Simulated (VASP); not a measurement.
# ScIr (R3m) in VASP: single point with LDA

Aim: the single point of ScIr with LDA.

All numbers are computed with VASP 6.6.1; they aren't measurements. Logs are shortened: lines on timing, memory, paths and dates and some standing lists are left out, and cuts for length are marked.

**1. The cell of the first run**

The structure is trigonal, space group R3m (No. 160). The conventional cell has a = 4.534 Å, b = 4.534 Å, c = 5.553 Å, α = 90.00°, β = 90.00°, γ = 120.00°. Within 2.4 Å of Sc (site symmetry 3m) lie 1 Ir at 1.78 Å. Within 2.4 Å of Ir (site symmetry 3m) lie 1 Sc at 1.78 Å.

**2. Single point, LDA (shortest bond scaled by 0.64)**

Input file INCAR:

```
ALGO     = Normal         # electronic algorithm
EDIFF    = 1E-6           # SCF threshold, eV
ENCUT    = 500            # plane-wave cutoff, eV
GGA_COMPAT= False        
ISIF     = 2              # what is computed and relaxed
ISMEAR   = -1             # smearing method
LASPH    = True           # aspherical terms in the spheres
LCHARG   = False          # write CHGCAR
LREAL    = False          # projectors in reciprocal space
LWAVE    = False          # write WAVECAR
NBANDS   = 17             # bands
NELM     = 120            # most SCF steps
PREC     = Accurate       # precision mode
SIGMA    = 0.05           # smearing width, eV
```

Input file KPOINTS:

```
k-points
0
Gamma
  9 9 9
```

Input file POSCAR:

```
ScIr
1.0
    3.2060000000      0.0000000000      0.0000000000
    0.0000000000      3.2060000000      0.0000000000
    0.0000000000      0.0000000000      3.2060000000
Sc Ir
1 1
Direct
    0.4100000000      0.4100000000      0.4100000000
    0.0900000000      0.0900000000      0.0900000000
```

Potentials or basis: VASP PAW LDA potentials, release 64 (Sc_sv, Ir).

On the command line:

```
$ cat potpaw_LDA.64/Sc_sv/POTCAR potpaw_LDA.64/Ir/POTCAR > POTCAR
$ mpirun -np 1 vasp_std > vasp.out
```

OUTCAR:

```text
EDIFF = 1E-6
   ENCUT = 500
   ISIF = 2
   ISMEAR = -1
   LASPH = True
   LREAL = False
   NELM = 120
   PREC = Accurate

 ion  position               nearest neighbor table
   1  0.410  0.410  0.410-   2 1.78   2 2.62   2 2.62   2 2.62   2 3.25   2 3.25   2 3.25
   2  0.090  0.090  0.090-   1 1.78   1 2.62   1 2.62   1 2.62   1 3.25   1 3.25   1 3.25

  LATTYP: Found a simple cubic cell.
 ALAT       =     3.2060000000

  Lattice vectors:

 A1 = (   3.2060000000,   0.0000000000,   0.0000000000)
 A2 = (   0.0000000000,   3.2060000000,   0.0000000000)
 A3 = (   0.0000000000,   0.0000000000,   3.2060000000)

Analysis of symmetry for initial positions (statically):
=====================================================================
 Subroutine PRICEL returns:
 Original cell was already a primitive cell.

 Routine SETGRP: Setting up the symmetry group for a
 simple cubic supercell.

 Subroutine GETGRP returns: Found  6 space group operations
 (whereof  6 operations were pure point group operations)
 out of a pool of 48 trial point group operations.

The static configuration has the point symmetry C_3v.

Analysis of symmetry for dynamics (positions and initial velocities):
=====================================================================
 Subroutine PRICEL returns:
 Original cell was already a primitive cell.

 Routine SETGRP: Setting up the symmetry group for a
 simple cubic supercell.

 Subroutine GETGRP returns: Found  6 space group operations
 (whereof  6 operations were pure point group operations)
 out of a pool of 48 trial point group operations.

The dynamic configuration has the point symmetry C_3v.

 Subroutine INISYM returns: Found  6 space group operations
 (whereof  6 operations are pure point group operations),
 and found     1 'primitive' translations

----------------------------------------------------------------------------------------

                                     Primitive cell

  volume of cell :      32.9527

  direct lattice vectors                    reciprocal lattice vectors
     3.206000000  0.000000000  0.000000000     0.311915159  0.000000000  0.000000000
     0.000000000  3.206000000  0.000000000     0.000000000  0.311915159  0.000000000
     0.000000000  0.000000000  3.206000000     0.000000000  0.000000000  0.311915159

  length of vectors
     3.206000000  3.206000000  3.206000000     0.311915159  0.311915159  0.311915159

  position of ions in fractional coordinates (direct lattice)
     0.410000000  0.410000000  0.410000000
     0.090000000  0.090000000  0.090000000

  ion indices of the primitive-cell ions
   primitive index   ion index
                 1           1
                 2           2

----------------------------------------------------------------------------------------

 KPOINTS: k-points

Automatic generation of k-mesh.
 Grid dimensions read from file:
 generate k-points for:    9    9    9

 Generating k-lattice:

  Cartesian coordinates                     Fractional coordinates (reciprocal lattice)
     0.034657240  0.000000000  0.000000000     0.111111111  0.000000000  0.000000000
     0.000000000  0.034657240  0.000000000     0.000000000  0.111111111  0.000000000
     0.000000000  0.000000000  0.034657240     0.000000000  0.000000000  0.111111111

  Length of vectors
     0.034657240  0.034657240  0.034657240

  Shift w.r.t. Gamma in fractional coordinates (k-lattice)
     0.000000000  0.000000000  0.000000000

 Subroutine IBZKPT returns following result:
 ===========================================

 Found     85 irreducible k-points:

 Following reciprocal coordinates:
            Coordinates               Weight
  0.000000  0.000000  0.000000      1.000000
  0.111111  0.000000  0.000000      6.000000
  0.222222  0.000000  0.000000      6.000000
  0.333333  0.000000  0.000000      6.000000
  0.444444  0.000000  0.000000      6.000000
  0.111111  0.111111  0.000000      6.000000
[... 16 lines left out ...]
 -0.333333  0.444444  0.000000     12.000000
  0.444444  0.444444  0.000000      6.000000
 [... further k-points ...]
   k-points           NKPTS =     85   k-points in BZ     NKDIM =     85   number of bands    NBANDS=     17
   number of dos      NEDOS =    301   number of ions     NIONS =      2
   total plane-waves  NPLWV =  13824
   dimension x,y,z NGX =    24 NGY =   24 NGZ =   24
   dimension x,y,z NGXF=    48 NGYF=   48 NGZF=   48
   ions per type =               1   1
   NGX,Y,Z   is equivalent  to a cutoff of  12.45, 12.45, 12.45 a.u.
   NGXF,Y,Z  is equivalent  to a cutoff of  24.89, 24.89, 24.89 a.u.
 SYSTEM =  unknown system
   PREC   = accura    normal or accurate (medium, high low for compatibility)
   ISTART =      0    job   : 0-new  1-cont  2-samecut
   ICHARG =      2    charge: 1-file 2-atom 10-const
   ISPIN  =      1    spin polarized calculation?
   LNONCOLLINEAR =      F non collinear calculations
   LSORBIT =      F    spin-orbit coupling
   LASPH  =      T    aspherical Exc in radial PAW
   ENCUT  =  500.0 eV  36.75 Ry    6.06 a.u.   5.85  5.85  5.85*2*pi/ulx,y,z
   NELM   =    120;   NELMIN=  2; NELMDL= -5     # of ELM steps
   EDIFF  = 0.1E-05   stopping-criterion for ELM
   LREAL  =      F    real-space projection
   EDIFFG = 0.1E-04   stopping-criterion for IOM
   NSW    =      0    number of steps for IOM
   IBRION =     -1    ionic relax: 0-MD 1-quasi-New 2-CG
   NFREE  =      0    steps in history (QN), initial steepest desc. (CG)
   ISIF   =      2    stress and relaxation
   ISYM   =      2    0-nonsym 1-usesym 2-fastsym
   POTIM  = 0.5000    time-step for ionic-motion
   TEBEG  =    0.0;   TEEND  =   0.0 temperature during run
   PSTRESS=    0.0 pullay stress
   NELECT =      20.0000    total number of electrons
   NUPDOWN=      -1.0000    fix difference up-down
   EMIN   =  10.00;   EMAX   =-10.00  energy-range for DOS
   EFERMI =   0.00;   METHOD = LEGACY
   ISMEAR =    -1;   SIGMA  =   0.05  broadening in eV -4-tet -1-fermi 0-gaus
   EFERMI_NEDOS =   21; number of points for ismear=-14 and -15
   IALGO  =     38    algorithm
   IMIX   =      4    mixing-type and parameters
     AMIX     =   0.40;   BMIX     =  1.00
     AMIX_MAG =   1.60;   BMIX_MAG =  1.00
  volume/ion in A,a.u.               =      16.48       111.19
  Fermi-wavevector in a.u.,A,eV,Ry     =   1.386079  2.619309 26.139716  1.921215
  Thomas-Fermi vector in A             =   2.510429
   LORBIT       =      0    0 simple, 1 ext, 2 COOP (PROOUT), +10 PAW based schemes
   GGA     = CA    functional components
   LHFCALC =     F    Hartree Fock is set to
   AEXX    =    0.0000 exact exchange contribution
   IVDW    =     0    specifies the selected vdW correction
   LEPSILON=     F    determine dielectric tensor
   LRPA    =     F    only Hartree local field effects (RPA)
 non-spin polarized calculation
  energy-cutoff  :      500.00
  volume of cell :       32.95
 maximum number of plane-waves:       861
   NGX = 11   NGY = 11   NGZ = 11

 number of electron      19.9999997 magnetization

 Free energy of the ion-electron system (eV)
  ---------------------------------------------------
  ext. energy  EPLUGINS =         0.00000000
  ---------------------------------------------------
  free energy    TOTEN  =       -13.11104386 eV

  energy without entropy =      -13.10558038  energy(sigma->0) =      -13.10831212

 E-fermi :   6.8306     XC(G=0): -12.2438

 val. band max:        6.8290312162   @ k =   0.3333   0.3333   0.2222
 cond. band min:       6.8643984262   @ k =  -0.1111   0.4444   0.0000
 fundamental gap:      0.0353672099
 Fermi energy:         6.8306455410

 k-point     1 :       0.0000    0.0000    0.0000
  band No.  band energies     occupation
      1     -40.8777      2.00000
      2     -20.5627      2.00000
      3     -19.8770      2.00000
      4     -19.8770      2.00000
      5      -0.5246      2.00000
      6       1.5251      2.00000
[... 9 lines left out ...]
     16      18.7302      0.00000
     17      19.6357      0.00000

 k-point     2 :       0.1111    0.0000    0.0000
  band No.  band energies     occupation
      1     -40.8739      2.00000
      2     -20.5726      2.00000
      3     -19.8960      2.00000
      4     -19.8719      2.00000
      5      -0.3079      2.00000
      6       1.4766      2.00000
[... 9 lines left out ...]
     16      17.5014      0.00000
     17      19.2641      0.00000

 k-point     3 :       0.2222    0.0000    0.0000
  band No.  band energies     occupation
      1     -40.8642      2.00000
      2     -20.6010      2.00000
      3     -19.9403      2.00000
      4     -19.8589      2.00000
      5       0.2831      2.00000
      6       1.3508      2.00000
[... 9 lines left out ...]
     16      15.6158      0.00000
     17      18.6348      0.00000

 k-point     4 :       0.3333    0.0000    0.0000
  band No.  band energies     occupation
      1     -40.8532      2.00000
      2     -20.6389      2.00000
      3     -19.9840      2.00000
      4     -19.8441      2.00000
      5       1.0371      2.00000
      6       1.2029      2.00000
[... 9 lines left out ...]
     16      14.4014      0.00000
     17      18.3326      0.00000

 k-point     5 :       0.4444    0.0000    0.0000
  band No.  band energies     occupation
      1     -40.8460      2.00000
      2     -20.6666      2.00000
      3     -20.0087      2.00000
      4     -19.8343      2.00000
      5       1.1039      2.00000
      6       1.5685      2.00000
[... 9 lines left out ...]
     16      13.9269      0.00000
     17      18.4556      0.00000

 k-point     6 :       0.1111    0.1111    0.0000
  band No.  band energies     occupation
      1     -40.8698      2.00000
      2     -20.5871      2.00000
      3     -19.8998      2.00000
      4     -19.8790      2.00000
      5      -0.1418      2.00000
      6       1.5239      2.00000
[... 9 lines left out ...]
     16      17.4031      0.00000
     17      18.4383      0.00000

 k-point     7 :      -0.1111    0.1111    0.0000
  band No.  band energies     occupation
      1     -40.8706      2.00000
      2     -20.5759      2.00000
      3     -19.9064      2.00000
      4     -19.8789      2.00000
      5      -0.0552      2.00000
      6       1.5520      2.00000
[... 9 lines left out ...]
     16      17.1222      0.00000
     17      17.7557      0.00000

 k-point     8 :       0.2222    0.1111    0.0000
  band No.  band energies     occupation
      1     -40.8602      2.00000
      2     -20.6158      2.00000
      3     -19.9387      2.00000
      4     -19.8699      2.00000
      5       0.3871      2.00000
      6       1.4527      2.00000
[... 9 lines left out ...]
     16      15.8869      0.00000
     17      18.2606      0.00000
[... 203 lines left out ...]
      1     -40.8371      2.00000
      2     -20.6656      2.00000
      3     -20.0260      2.00000
      4     -19.8742      2.00000
      5       1.3955      2.00000
      6       2.0329      2.00000
[... 9 lines left out ...]
     16      13.6880      0.00000
     17      16.7656      0.00000

 k-point    20 :       0.3333    0.3333    0.0000
  band No.  band energies     occupation
      1     -40.8338      2.00000
      2     -20.6774      2.00000
      3     -20.0176      2.00000
      4     -19.8902      2.00000
      5       1.3935      2.00000
      6       2.2025      2.00000
[... 9 lines left out ...]
     16      14.5906      0.00000
     17      15.4348      0.00000

 k-point    21 :      -0.3333    0.3333    0.0000
  band No.  band energies     occupation
      1     -40.8354      2.00000
      2     -20.6547      2.00000
      3     -20.0306      2.00000
      4     -19.8918      2.00000
      5       1.5153      2.00000
      6       2.0532      2.00000
[... 9 lines left out ...]
     16      14.2231      0.00000
     17      14.9318      0.00000

 k-point    22 :       0.4444    0.3333    0.0000
  band No.  band energies     occupation
      1     -40.8288      2.00000
      2     -20.6836      2.00000
      3     -20.0399      2.00000
      4     -19.8919      2.00000
      5       1.4500      2.00000
      6       2.1849      2.00000
[... 9 lines left out ...]
     16      13.5716      0.00000
     17      15.8007      0.00000

 k-point    23 :      -0.3333    0.4444    0.0000
  band No.  band energies     occupation
      1     -40.8294      2.00000
      2     -20.6744      2.00000
      3     -20.0451      2.00000
      4     -19.8927      2.00000
      5       1.4985      2.00000
      6       2.0483      2.00000
[... 9 lines left out ...]
     16      13.5146      0.00000
     17      15.4962      0.00000

 k-point    24 :       0.4444    0.4444    0.0000
  band No.  band energies     occupation
      1     -40.8241      2.00000
      2     -20.6892      2.00000
      3     -20.0565      2.00000
      4     -19.8987      2.00000
      5       1.4958      2.00000
      6       1.9733      2.00000
[... 9 lines left out ...]
     16      12.9816      0.00000
     17      15.0862      0.00000

 [... further k-points ...]

------------------------ aborting loop because EDIFF is reached ----------------------------------------

  FORCE on cell =-STRESS in cart. coord.  units (eV):
  Direction    XX          YY          ZZ          XY          YZ          ZX
  --------------------------------------------------------------------------------------
  -------------------------------------------------------------------------------------
  Total       15.1753421     15.1753421     15.1753421     10.5248904     10.5248904     10.5248904
  in kB      737.8337549    737.8337549    737.8337549    511.7261506    511.7261506    511.7261506
  external PRESSURE =     737.8337549 kB  Pullay stress =       0.0000000 kB

 VOLUME and BASIS-vectors are now :
 -----------------------------------------------------------------------------
  energy-cutoff  :      500.00
  volume of cell :       32.95
      direct lattice vectors                 reciprocal lattice vectors
     3.206000000  0.000000000  0.000000000     0.311915159  0.000000000  0.000000000
     0.000000000  3.206000000  0.000000000     0.000000000  0.311915159  0.000000000
     0.000000000  0.000000000  3.206000000     0.000000000  0.000000000  0.311915159

 POSITION                                       TOTAL-FORCE (eV/Angst)
 -----------------------------------------------------------------------------------
      1.31446      1.31446      1.31446        12.359593     12.359593     12.359593
      0.28854      0.28854      0.28854       -12.359593    -12.359593    -12.359593
 -----------------------------------------------------------------------------------
    total drift:                                0.000107      0.000107      0.000107

  FREE ENERGIE OF THE ION-ELECTRON SYSTEM (eV)
  ---------------------------------------------------
  free  energy   TOTEN  =       -13.1110438637 eV

  energy  without entropy=      -13.1055803841  energy(sigma->0) =      -13.10831212
```

Wall time 27 s (1 thread of Intel Xeon 8481C, shared host); peak memory 0.16 GiB.

What came out:

- Free energy: -13.1110 eV
- Pressure: 73.8 GPa
- Largest force: 21.407 eV/Å
- Band gap on the k mesh: zero (bands 10 and 11 overlap by 0.91 eV)

Forces in eV/Å, atoms in the order of the input:
```
Sc   12.360  12.360  12.360
Ir  -12.360 -12.360 -12.360
```

Stress tensor (GPa, compression positive):
```
73.78 51.17 51.17
51.17 73.78 51.17
51.17 51.17 73.78
```

Levels at points of the mesh, in eV from the Fermi level:
| k point | band 8 | band 9 | band 10 | band 11 | band 12 | band 13 |
| --- | --- | --- | --- | --- | --- | --- |
| (0.00, 0.00, 0.00) | -2.54 | -2.40 | -2.40 | 1.89 | 1.89 | 4.55 |

Caveat: the cell differs from its parent crystal (shortest bond scaled by 0.64); atoms lie so close that the PAW spheres overlap strongly, which falsifies energies and pressures; the cell stands under pressure; spin-orbit coupling is left out, which moves the levels of the heavy elements; forces of over 1 eV/Å act on the atoms, so gaps and moduli don't describe the material at rest.

The gap in the log of VASP goes by the Fermi energy; the results here count the filled bands.